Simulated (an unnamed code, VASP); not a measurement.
# LiH2 in VASP and in the unnamed code

INCAR

```
SYSTEM = LiH2
PREC = Accurate
ENCUT = 1230
EDIFF = 1E-7
ISMEAR = 0
SIGMA = 0.1
LREAL = .FALSE.
LASPH = .TRUE.
NELM = 120
ALGO = Normal
ISIF = 3
LWAVE = .FALSE.
LCHARG = .FALSE.
GGA = PE
IBRION = 2
NSW = 90
EDIFFG = -0.04
GGA_COMPAT = .FALSE.
NELMIN = 4
```

Contents of KPOINTS:

```
regular mesh
0
G
  6 6 6
  0 0 0
```

Contents of POSCAR:

```
LiH2
1.0
   -2.3299656028      2.3299656028      2.4555691045
    2.3299656028     -2.3299656028      2.4555691045
    2.3299656028      2.3299656028     -2.4555691045
Li H
2 4
Direct
    0.0000000000      0.5000000000      0.5000000000
    0.5000000000      0.0000000000      0.5000000000
    0.2500000000      0.3750000000      0.6250000000
    0.3750000000      0.7500000000      0.1250000000
    0.6250000000      0.2500000000      0.8750000000
    0.7500000000      0.6250000000      0.3750000000
```

Input for the unnamed code:

```yaml
crystal:
  lattice:
    - [-2.3299656028, 2.3299656028, 2.4555691045]
    - [2.3299656028, -2.3299656028, 2.4555691045]
    - [2.3299656028, 2.3299656028, -2.4555691045]
  atoms:
    - { symbol: Li, position: [0.0, 0.5, 0.5] }
    - { symbol: Li, position: [0.5, 0.0, 0.5] }
    - { symbol: H, position: [0.25, 0.375, 0.625] }
    - { symbol: H, position: [0.375, 0.75, 0.125] }
    - { symbol: H, position: [0.625, 0.25, 0.875] }
    - { symbol: H, position: [0.75, 0.625, 0.375] }
basis:
  ecutwfc: 420
kpoints:
  mp_grid: { grid: [6, 6, 6] }
hamiltonian:
  xc: pbe
scf:
  occupations: { method: gaussian, width: 0.1 }
  lower_state_search: "off"
output:
  forces: true
  stress: true
  eigenvalues: true
relax:
  adjacent_minimum: "off"
  f_tol: 0.04
  max_steps: 70
  cell: { stress_tol: 0.4 }
```

Alike in both runs: task relaxation of cell and atoms; functional PBE; k mesh 6 × 6 × 6; occupations gaussian, width 0.1 eV; no spin polarisation.

|  | VASP | unnamed code |
| --- | --- | --- |
| version | VASP 6.6.1 | unnamed code |
| potentials or method | VASP PAW PBE potentials, release 64 (Li_sv, H_h) | scalar-relativistic, plane waves, PAW |
| plane-wave cutoff (eV) | 1230 | 420 |
| valence electrons in the cell | 10 | 10 |

The unnamed code gave:

```
gap on the k mesh at the Fermi level, each at its own relaxed structure (eV)  : 1.61
relaxed volume (Å³/atom)                                                      : 12.60
relaxed length of the cell vector where the two differ most in proportion (Å) : 4.714
```

Question: What did VASP give for the same quantities?

Answer: gap on the k mesh at the Fermi level, each at its own relaxed structure (eV): 1.51; relaxed volume (Å³/atom): 12.13; relaxed length of the cell vector where the two differ most in proportion (Å): 4.634.

Noted on VASP's run: the volume moved by over 15 %.

How long it took:

- unnamed code: 18 s of wall time on 1 thread of an Intel Xeon Platinum 8375C (Ice Lake), started by `dft run input.yaml --threads 1 --pin off --max-ram 2560MiB --backend cpu --events-out ev --progress --plain --runs-dir out`.

Each time is that of a single run on a host shared with other jobs, which can slow it. The unnamed code's time covers its whole relaxation, of 12 steps. The unnamed code was a development build.
